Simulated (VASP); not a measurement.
# Cu in VASP: further runs, part 2 of 2

VASP 6.6.1.

### 4 Single point, PBE

This run uses another cell than the first one.

Contents of INCAR:

```
PREC     = Accurate       # precision mode
ENCUT    = 520            # plane-wave cutoff, eV
EDIFF    = 1E-6           # SCF threshold, eV
ISMEAR   = 1              # smearing method
SIGMA    = 0.1            # smearing width, eV
LREAL    = F              # projectors in reciprocal space
LASPH    = T              # aspherical terms in the spheres
NELM     = 60             # most SCF steps
ALGO     = Normal         # electronic algorithm
ISIF     = 2              # what is computed and relaxed
LWAVE    = F              # write WAVECAR
LCHARG   = T              # write CHGCAR
LDIPOL   = T            
IDIPOL   = 3            
DIPOL    = 0.5 0.5 0.500
GGA      = PE             # functional
LELF     = T              # ELF
LVHAR    = T            
LVACPOTAV= T            
NBANDS   = 48             # bands
```

Contents of KPOINTS:

```
regular mesh
0
Gamma
  15 15 1
```

Contents of POSCAR:

```
Cu
1.0
    2.5659781471      0.0000000003      0.0000000000
    1.2829890733      2.2222022611      0.0000000000
    0.0000000000      0.0000000000     28.5706743020
Cu
7
Direct
    0.0000000000      0.0000000000      0.2803806025
    0.3333333333      0.3333333333      0.3531210172
    0.6666666667      0.6666666667      0.4264601030
    0.0000000000      0.0000000000      0.5000000012
    0.3333333333      0.3333333333      0.5735398996
    0.6666666667      0.6666666667      0.6468789847
    0.0000000000      0.0000000000      0.7196193919
```

Potentials or basis: VASP PAW PBE potentials, release 64 (Cu).

Started as:

```console
$ cat potpaw_PBE.64/Cu/POTCAR > POTCAR
$ mpirun -np 1 vasp_std > vasp.out
```

OUTCAR:

```text
PREC = Accurate
   ENCUT = 520
   EDIFF = 1E-6
   ISMEAR = 1
   LREAL = F
   LASPH = T
   NELM = 60
   ISIF = 2
   GGA = PE

 ion  position               nearest neighbor table
   1  0.000  0.000  0.280-   2 2.55   2 2.55   2 2.55
   2  0.333  0.333  0.353-   1 2.55   1 2.55   1 2.55   3 2.57   3 2.57   3 2.57
   3  0.667  0.667  0.426-   2 2.57   2 2.57   2 2.57   4 2.57   4 2.57   4 2.57
   4  0.000  0.000  0.500-   3 2.57   3 2.57   3 2.57   5 2.57   5 2.57   5 2.57
   5  0.333  0.333  0.574-   6 2.57   6 2.57   6 2.57   4 2.57   4 2.57   4 2.57
   6  0.667  0.667  0.647-   7 2.55   7 2.55   7 2.55   5 2.57   5 2.57   5 2.57
   7  0.000  0.000  0.720-   6 2.55   6 2.55   6 2.55

  LATTYP: Found a hexagonal cell.
 ALAT       =     2.5659781471
 C/A-ratio  =    11.1344184027

  Lattice vectors:

 A1 = (  -1.2829890733,  -2.2222022611,   0.0000000000)
 A2 = (   2.5659781471,   0.0000000003,   0.0000000000)
 A3 = (   0.0000000000,   0.0000000000,  28.5706743020)

Analysis of symmetry for initial positions (statically):
=====================================================================
 Subroutine PRICEL returns:
 Original cell was already a primitive cell.

 Routine SETGRP: Setting up the symmetry group for a
 hexagonal supercell.

 Subroutine GETGRP returns: Found 12 space group operations
 (whereof 12 operations were pure point group operations)
 out of a pool of 24 trial point group operations.

The static configuration has the point symmetry D_3d.

Analysis of symmetry for dynamics (positions and initial velocities):
=====================================================================
 Subroutine PRICEL returns:
 Original cell was already a primitive cell.

 Routine SETGRP: Setting up the symmetry group for a
 hexagonal supercell.

 Subroutine GETGRP returns: Found 12 space group operations
 (whereof 12 operations were pure point group operations)
[... 136 lines left out ...]
   LORBIT       =      0    0 simple, 1 ext, 2 COOP (PROOUT), +10 PAW based schemes
   GGA     = PE    functional components
   LHFCALC =     F    Hartree Fock is set to
   AEXX    =    0.0000 exact exchange contribution
   IVDW    =     0    specifies the selected vdW correction
   LEPSILON=     F    determine dielectric tensor
   LRPA    =     F    only Hartree local field effects (RPA)
 non-spin polarized calculation
 Methfessel and Paxton  Order N= 1 SIGMA  =   0.10
  energy-cutoff  :      520.00
  volume of cell :      162.91
 maximum number of plane-waves:      4420
   NGX =  9   NGY =  9   NGZ =107

 number of electron      77.0000029 magnetization

 dipolmoment           0.000000      0.000000     -0.000000 electrons x Angstroem

 Free energy of the ion-electron system (eV)
  ---------------------------------------------------
  ext. energy  EPLUGINS =         0.00000000
  ---------------------------------------------------
  free energy    TOTEN  =       -25.19487462 eV

  energy without entropy =      -25.19444872  energy(sigma->0) =      -25.19473266

 E-fermi :   1.6021     XC(G=0):  -7.1417

 val. band max:        1.5796429634   @ k =   0.1333   0.0667   0.0000
 cond. band min:       1.6360823433   @ k =   0.2667   0.0667   0.0000
 fundamental gap:      0.0564393799
 Fermi energy:         1.6020873622

 k-point     1 :       0.0000    0.0000    0.0000
  band No.  band energies     occupation
      1      -7.6397      2.00000
      2      -7.1571      2.00000
      3      -6.3790      2.00000
      4      -5.4104      2.00000
      5      -4.4108      2.00000
      6      -3.7482      2.00000
[... 1213 lines left out ...]
     47       8.6525      0.00000
     48       9.0417      0.00000

 [... further k-points ...]

------------------------ aborting loop because EDIFF is reached ----------------------------------------

  FORCE on cell =-STRESS in cart. coord.  units (eV):
  Direction    XX          YY          ZZ          XY          YZ          ZX
  --------------------------------------------------------------------------------------
  -------------------------------------------------------------------------------------
  Total       -1.1903027     -1.1903027      0.3487394     -0.0000000      0.0000000     -0.0000000
  in kB      -11.7060664    -11.7060664      3.4296877     -0.0000000      0.0000000     -0.0000000
  external PRESSURE =      -6.6608151 kB  Pullay stress =       0.0000000 kB

 VOLUME and BASIS-vectors are now :
 -----------------------------------------------------------------------------
  energy-cutoff  :      520.00
  volume of cell :      162.91
      direct lattice vectors                 reciprocal lattice vectors
     2.565978147  0.000000000  0.000000000     0.389714932 -0.225002021  0.000000000
     1.282989073  2.222202261  0.000000000    -0.000000000  0.450004042  0.000000000
     0.000000000  0.000000000 28.570674302     0.000000000  0.000000000  0.035000924

 POSITION                                       TOTAL-FORCE (eV/Angst)
 -----------------------------------------------------------------------------------
      0.00000      0.00000      8.01066        -0.000000     -0.000000     -0.031121
      1.28299      0.74073     10.08891        -0.000000     -0.000000     -0.002495
      2.56598      1.48147     12.18425         0.000000     -0.000000     -0.001000
      0.00000      0.00000     14.28534        -0.000000     -0.000000      0.000000
      1.28299      0.74073     16.38642         0.000000      0.000000      0.001000
      2.56598      1.48147     18.48177        -0.000000      0.000000      0.002495
      0.00000      0.00000     20.56001        -0.000000      0.000000      0.031121
 -----------------------------------------------------------------------------------
    total drift:                                0.000000      0.000000     -0.000004

  FREE ENERGIE OF THE ION-ELECTRON SYSTEM (eV)
  ---------------------------------------------------
  free  energy   TOTEN  =       -25.1948746250 eV

  energy  without entropy=      -25.1944487160  energy(sigma->0) =      -25.19473266

 vacuum level on the upper side and lower side of the slab         6.372         6.372
```

Wall time 5.4 min (1 thread of Intel Xeon Platinum 8259CL at 2.50GHz (Skylake/Cascade Lake), shared host); peak memory 0.35 GiB.

Results:

- Free energy: -25.1949 eV
- Largest force: 0.031 eV/Å
- Band gap on the k mesh: zero (an odd number of electrons rules out a gap without spin polarisation)

Forces on the atoms (eV/Å):
```
Cu   0.000  0.000 -0.031
Cu   0.000  0.000 -0.002
Cu   0.000  0.000 -0.001
Cu   0.000  0.000  0.000
Cu   0.000  0.000  0.001
Cu   0.000  0.000  0.002
Cu   0.000  0.000  0.031
```

### 5 Single point, PBEsol

Contents of INCAR:

```
SYSTEM = Cu
  PREC = Accurate
  ENCUT = 520
  EDIFF = 1E-6
  ISMEAR = -1
  SIGMA = 0.03
  LREAL = .FALSE.
  LASPH = .TRUE.
  NELM = 120
  ALGO = Normal
  ISIF = 2
  LWAVE = .FALSE.
  LCHARG = .FALSE.
  LDIPOL = .TRUE.
  IDIPOL = 3
  DIPOL = 0.5 0.5 0.500
  GGA = PS
  NBANDS = 48
  GGA_COMPAT = .FALSE.
  NELMDL = -8
```

Contents of KPOINTS:

```
Automatic mesh
0
G
  15 15 1
  0 0 0
```

Contents of POSCAR:

```
Cu
1.0
    2.5195283580      0.0000000000      0.0000000000
    1.2597641790      2.1819755640      0.0000000000
    0.0000000000      0.0000000000     28.3431177410
Cu
7
Direct
    0.0000000000      0.0000000000      0.2822554693
    0.3333333333      0.3333333333      0.3548369796
    0.6666666667      0.6666666667      0.4274184898
    0.0000000000      0.0000000000      0.5000000000
    0.3333333333      0.3333333333      0.5725815102
    0.6666666667      0.6666666667      0.6451630204
    0.0000000000      0.0000000000      0.7177445307
```

Started as:

```console
$ cat potpaw_PBE.64/Cu/POTCAR > POTCAR
$ mpirun -np 1 vasp_std > vasp.out
```

Wall time 9.7 min (1 thread of Oxide Virtual Turin-like, shared host); peak memory 0.32 GiB.

It converged, with:

```
Free energy            : -29.0814 eV
Largest force          : 0.076 eV/Å
Band gap on the k mesh : zero (an odd number of electrons rules out a gap without spin polarisation)
```

Forces on the atoms (eV/Å):
```
Cu   0.000  0.000  0.051
Cu   0.000  0.000 -0.076
Cu   0.000  0.000 -0.028
Cu   0.000  0.000  0.000
Cu   0.000  0.000  0.028
Cu   0.000  0.000  0.076
Cu   0.000  0.000 -0.051
```

Levels at points of the mesh, in eV from the Fermi level:
| k point | band 37 | band 38 | band 39 | band 40 | band 41 | band 42 |
| --- | --- | --- | --- | --- | --- | --- |
| (0.00, 0.00, 0.00) | -1.95 | -1.74 | -1.74 | -1.72 | -1.72 | -0.90 |

Caveat: the PAW data sets were made with another functional, which shifts forces and pressure a little.

### 6 Single point, PBEsol

This run uses another cell than the first one.

Contents of INCAR:

```
SYSTEM = Cu
PREC     = Accurate       ! precision mode
ENCUT    = 520            ! plane-wave cutoff, eV
EDIFF    = 1E-6           ! SCF threshold, eV
ISMEAR   = 1              ! smearing method
SIGMA    = 0.1            ! smearing width, eV
LREAL    = .False.        ! projectors in reciprocal space
LASPH    = .True.         ! aspherical terms in the spheres
NELM     = 120            ! most SCF steps
ALGO     = Normal         ! electronic algorithm
ISIF     = 2              ! what is computed and relaxed
LWAVE    = .False.        ! write WAVECAR
LCHARG   = .False.        ! write CHGCAR
LDIPOL   = .True.       
IDIPOL   = 3            
DIPOL    = 0.5 0.5 0.500
GGA      = PS             ! functional
NBANDS   = 48             ! bands
GGA_COMPAT= .False.      
NELMDL   = -8
```

Contents of KPOINTS:

```
regular mesh
0
Gamma
  15 15 1
  0 0 0
```

Contents of POSCAR:

```
Cu
1.0
    2.5195283580      0.0000000000      0.0000000000
    1.2597641790      2.1819755640      0.0000000000
    0.0000000000      0.0000000000     36.3431177410
Cu
7
Direct
    0.0000000000      0.0000000000      0.3301863116
    0.3333333333      0.3333333333      0.3867908744
    0.6666666667      0.6666666667      0.4433954372
    0.0000000000      0.0000000000      0.5000000000
    0.3333333333      0.3333333333      0.5566045628
    0.6666666667      0.6666666667      0.6132091256
    0.0000000000      0.0000000000      0.6698136884
```

Potentials or basis: VASP PAW PBE potentials, release 64 (Cu).

Started as:

```console
$ cat potpaw_PBE.64/Cu/POTCAR > POTCAR
$ mpirun -np 1 vasp_std > vasp.out
```

OUTCAR:

```text
SYSTEM = Cu
   PREC = Accurate
   ENCUT = 520
   EDIFF = 1E-6
   ISMEAR = 1
   LREAL = .False.
   LASPH = .True.
   NELM = 120
   ISIF = 2
   GGA = PS
   NELMDL = -8

 ion  position               nearest neighbor table
   1  0.000  0.000  0.330-   2 2.52   2 2.52   2 2.52
   2  0.333  0.333  0.387-   1 2.52   3 2.52   3 2.52   1 2.52   1 2.52   3 2.52
   3  0.667  0.667  0.443-   4 2.52   2 2.52   2 2.52   4 2.52   4 2.52   2 2.52
[... 1444 lines left out ...]
  Total       -1.4041745     -1.4041745      0.1065261      0.0000000      0.0000000      0.0000000
  in kB      -11.2600507    -11.2600507      0.8542310      0.0000000      0.0000000      0.0000000
  external PRESSURE =      -7.2219568 kB  Pullay stress =       0.0000000 kB

 VOLUME and BASIS-vectors are now :
 -----------------------------------------------------------------------------
  energy-cutoff  :      520.00
  volume of cell :      199.80
      direct lattice vectors                 reciprocal lattice vectors
     2.519528358  0.000000000  0.000000000     0.396899680 -0.229150137  0.000000000
     1.259764179  2.181975564  0.000000000     0.000000000  0.458300275  0.000000000
     0.000000000  0.000000000 36.343117741     0.000000000  0.000000000  0.027515526

 POSITION                                       TOTAL-FORCE (eV/Angst)
 -----------------------------------------------------------------------------------
      0.00000      0.00000     12.00000        -0.000000      0.000000      0.046273
      1.25976      0.72733     14.05719        -0.000000     -0.000000     -0.075696
      2.51953      1.45465     16.11437        -0.000000     -0.000000     -0.028847
      0.00000      0.00000     18.17156        -0.000000     -0.000000      0.000000
      1.25976      0.72733     20.22875        -0.000000      0.000000      0.028847
      2.51953      1.45465     22.28593         0.000000      0.000000      0.075696
      0.00000      0.00000     24.34312        -0.000000     -0.000000     -0.046273
 -----------------------------------------------------------------------------------
    total drift:                               -0.000000     -0.000000      0.000000

  FREE ENERGIE OF THE ION-ELECTRON SYSTEM (eV)
  ---------------------------------------------------
  free  energy   TOTEN  =       -29.0813469173 eV

  energy  without entropy=      -29.0816010448  energy(sigma->0) =      -29.08143163

 vacuum level on the upper side and lower side of the slab         5.176         5.176
```

OSZICAR:

```text
N       E                     dE             d eps       ncg     rms          rms(c)
DAV:   1     0.698506131537E+03    0.69851E+03   -0.33743E+04  2592   0.213E+03
DAV:   2     0.475515298776E+02   -0.65095E+03   -0.62910E+03  2600   0.430E+02
DAV:   3    -0.332961364253E+02   -0.80848E+02   -0.75715E+02  2776   0.204E+02
[... 21 lines left out ...]
DAV:  25    -0.290813361940E+02   -0.13000E-04   -0.17039E-06  1736   0.245E-02    0.133E-03
DAV:  26    -0.290813416691E+02   -0.54751E-05   -0.37599E-07  1672   0.993E-03    0.933E-04
DAV:  27    -0.290813445917E+02   -0.29226E-05   -0.18828E-07  1576   0.675E-03    0.313E-04
DAV:  28    -0.290813462558E+02   -0.16641E-05   -0.92866E-08  1600   0.316E-03    0.335E-04
DAV:  29    -0.290813469173E+02   -0.66150E-06   -0.40822E-08  1592   0.229E-03
   1 F= -.29081347E+02 E0= -.29081432E+02  d E =0.254127E-03
```

Run time: 14 min. Hardware: 1 thread of Oxide Virtual Turin-like, shared host; peak memory 0.39 GiB.

What came out:

* Free energy: -29.0813 eV
* Largest force: 0.076 eV/Å
* Band gap on the k mesh: zero (an odd number of electrons rules out a gap without spin polarisation)

Forces in eV/Å, atoms in the order of the input:
```
Cu   0.000  0.000  0.046
Cu   0.000  0.000 -0.076
Cu   0.000  0.000 -0.029
Cu   0.000  0.000  0.000
Cu   0.000  0.000  0.029
Cu   0.000  0.000  0.076
Cu   0.000  0.000 -0.046
```

Levels at points of the mesh, in eV from the Fermi level:
```csv
k point,band 37,band 38,band 39,band 40,band 41,band 42
"(0.00, 0.00, 0.00)",-1.96,-1.75,-1.75,-1.73,-1.73,-0.90
```

Caveat: the PAW data sets were made with another functional, which shifts forces and pressure a little.

### 7 Overview

```csv
level,cell,smearing,gap on the mesh (eV),largest force (eV/Å)
PBEsol,"a = 2.520, b = 2.520, c = 28.343 Å, angles 90.0, 90.0, 60.0°, 7 atoms, atomic positions A",methfessel-paxton 0.1 eV,none,0.08
PBEsol,"a = 2.553, b = 2.553, c = 28.505 Å, angles 90.0, 90.0, 60.0°, 7 atoms, atomic positions B",methfessel-paxton 0.1 eV,none,0.03
PBE,"a = 2.566, b = 2.566, c = 28.571 Å, angles 90.0, 90.0, 60.0°, 7 atoms, atomic positions C",methfessel-paxton 0.1 eV,none,0.03
PBEsol,"a = 2.520, b = 2.520, c = 28.343 Å, angles 90.0, 90.0, 60.0°, 7 atoms, atomic positions A",fermi-dirac 0.03 eV,none,0.08
PBEsol,"a = 2.520, b = 2.520, c = 36.343 Å, angles 90.0, 90.0, 60.0°, 7 atoms, atomic positions A",methfessel-paxton 0.1 eV,none,0.08
```

Alike in all rows: task single point; potentials or basis VASP PAW PBE potentials, release 64 (Cu); no spin polarisation; k mesh 15 × 15 × 1; cutoff (eV) 520.

Caveats: the PAW data sets were made with another functional, which shifts forces and pressure a little (at least some runs).

Total energies depend on the potentials used, so only differences within one code and one set of settings carry meaning.

The gap in the log of VASP goes by the Fermi energy; the results here count the filled bands.